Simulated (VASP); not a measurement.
Wanted: the native input for a VASP 6.6.1 run.

```
Task                   : single point
Functional             : PBE
Potentials or basis    : VASP PAW PBE potentials, release 64 (Ga_d)
Cutoff                 : 500 eV
k mesh                 : 20 × 20 × 20
Occupations            : fermi-dirac, width 0.1 eV
Spin                   : no spin polarisation
Dipole correction      : no
Further INCAR settings : ALGO = Normal; EDIFF = 1e-06; NBANDS = 12
```

The structure of Ga lies in POSCAR:

```
Ga
1.0
   -1.3487991011      1.3487991011      1.3487991011
    1.3487991011     -1.3487991011      1.3487991011
    1.3487991011      1.3487991011     -1.3487991011
Ga
1
Direct
    0.0000000000      0.0000000000      0.0000000000
```

This isn't the form of Ga at room conditions, which is orthorhombic.

These files were run (other wordings do the same):

INCAR

```
  ALGO = Normal
  EDIFF = 1E-6
  ENCUT = 500
  GGA = PE
  GGA_COMPAT = False
  ISIF = 2
  ISMEAR = -1
  LASPH = True
  LCHARG = True
  LELF = True
  LREAL = False
  LVHAR = True
  LWAVE = False
  NBANDS = 12
  NELM = 120
  PREC = Accurate
  SIGMA = 0.1
```

KPOINTS

```
k-points
0
Gamma
  20 20 20
```

Potentials or basis: VASP PAW PBE potentials, release 64 (Ga_d).

Run with:

```sh
$ cat potpaw_PBE.64/Ga_d/POTCAR > POTCAR
$ mpirun -np 1 vasp_std > vasp.out
```

It gave:

```yaml
Pressure: 164.0 GPa
Band_gap_on_the_k_mesh: zero (an odd number of electrons rules out a gap without spin polarisation)
```

Caveat: the cell stands under pressure.

Run time: 13 s on 1 thread of Intel(R) Xeon(R) Processor (Emerald Rapids) (shared host), peak memory 0.14 GiB.
